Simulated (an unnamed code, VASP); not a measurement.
**Two plane-wave programs on HfBiBr3**

```
Hf Bi Br
1.0
     5.31974    0.00000    0.00000
     0.00000    5.31974    0.00000
     0.00000    0.00000    5.31974
Hf Bi Br
1 1 3
Direct
  0.00000 0.00000 0.00000
  0.50000 0.50000 0.50000
  0.50000 0.00000 0.00000
  0.00000 0.50000 0.00000
  0.00000 0.00000 0.50000
```

Alike in both runs: functional PBE; k mesh 4 × 4 × 4; occupations gaussian, width 0.1 eV; no spin polarisation.

The unnamed code relaxed the structure, and its values are those at the end. VASP's run is a single point on that final structure, the one shown.

|  | VASP | unnamed code |
| --- | --- | --- |
| version | VASP 6.6.1 | unnamed code |
| potentials or method | VASP PAW PBE potentials, release 64 (Hf_pv, Bi_d, Br) | scalar-relativistic, plane waves, PAW |
| plane-wave cutoff (eV) | 520 | 420 |
| valence electrons in the cell | 46 | 62 |

```csv
,VASP,unnamed code,unnamed code less VASP
gap on the k mesh at the Fermi level (eV),none,none,-
pressure (GPa),-0.4,-0.1,+0.25
```

A gap of «none» marks a metal or a gap that the smearing closes. VASP's potentials hold 46 valence electrons a cell and the unnamed code's 62, so a difference there can come from the potentials and not from the codes.

Spin-orbit coupling is off throughout.

Time and hardware:

- unnamed code: 13 s of wall time on 1 thread of an Arm Neoverse V2, started by `dft run input.yaml --threads 1 --pin off --max-ram 2048MiB --backend cpu --events-out ev --progress --plain --runs-dir out`.

Each run was timed once on a shared host, so it is rough. The unnamed code's time covers its whole relaxation, of 4 steps. The unnamed code was a development build. These times show the scale of the cost.
